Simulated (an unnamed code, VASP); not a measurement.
**Hg: VASP beside the unnamed code**

The input INCAR:

```
AGGAC = 1.0 ; AGGAX = 1.0
ALDAC = 0.0 ; ALDAX = 1.0
ALGO = Normal ; EDIFF = 1E-6
ENCUT = 520 ; GGA = B5
ISIF = 2 ; ISMEAR = -1
LASPH = True ; LCHARG = True
LELF = True ; LREAL = False
LVHAR = True ; LWAVE = False
NBANDS = 19 ; NELM = 60
PREC = Accurate ; SIGMA = 0.1
```

File KPOINTS:

```
k-points
0
Gamma
  8 8 5
```

File POSCAR:

```
Hg
1.0
   -5.0208883343      5.0253931868      2.6993413668
    5.0253931868     -5.0208883343      2.6993413668
    5.0232646021      5.0232646021     -2.6910907211
Hg
2
Direct
    0.0001584033      0.9998415967      1.0000000000
    0.7498415967      0.2501584033      0.5000000000
```

Input for the unnamed code:

```yaml
crystal:
  lattice:
    - [-5.0208883343, 5.0253931868, 2.6993413668]
    - [5.0253931868, -5.0208883343, 2.6993413668]
    - [5.0232646021, 5.0232646021, -2.6910907211]
  atoms:
    - { symbol: Hg, position: [0.0001584033, 0.9998415967, 1.0] }
    - { symbol: Hg, position: [0.7498415967, 0.2501584033, 0.5] }
hamiltonian:
  xc: blyp
  pseudopotentials:
    kind: paw
    paw:
      Hg: "pseudopotentials/Hg.paw"
basis:
  ecutwfc: 420
  fft_grid_basis: typed
kpoints:
  mp_grid: { grid: [8, 8, 5], shift: [0, 0, 0] }
magnetization:
  spin_polarized: false
scf:
  occupations: { method: fermi_dirac, width: 0.1 }
  lower_state_search: "off"
output:
  stress: true
```

Alike in both runs: task single point; functional BLYP; k mesh 8 × 8 × 5; occupations fermi-dirac, width 0.1 eV; no spin polarisation.

|  | VASP | unnamed code |
| --- | --- | --- |
| version | VASP 6.6.1 | unnamed code |
| potentials or method | VASP PAW PBE potentials, release 64 (Hg) | plane waves (420 eV) with PAW, scalar-relativistic |
| plane-wave cutoff (eV) | 520 | 420 |
| valence electrons in the cell | 24 | 40 |

```csv
,VASP,unnamed code,unnamed code less VASP
pressure (GPa),0.0,0.0,+0.02
```

VASP's potentials were made for PBE, not for BLYP. With one functional, cell and mesh, what is left measures potentials, basis and numerics. VASP's potentials hold 24 valence electrons a cell and the unnamed code's 40, so a difference there can come from the potentials and not from the codes.

Neither program's run includes spin-orbit coupling.
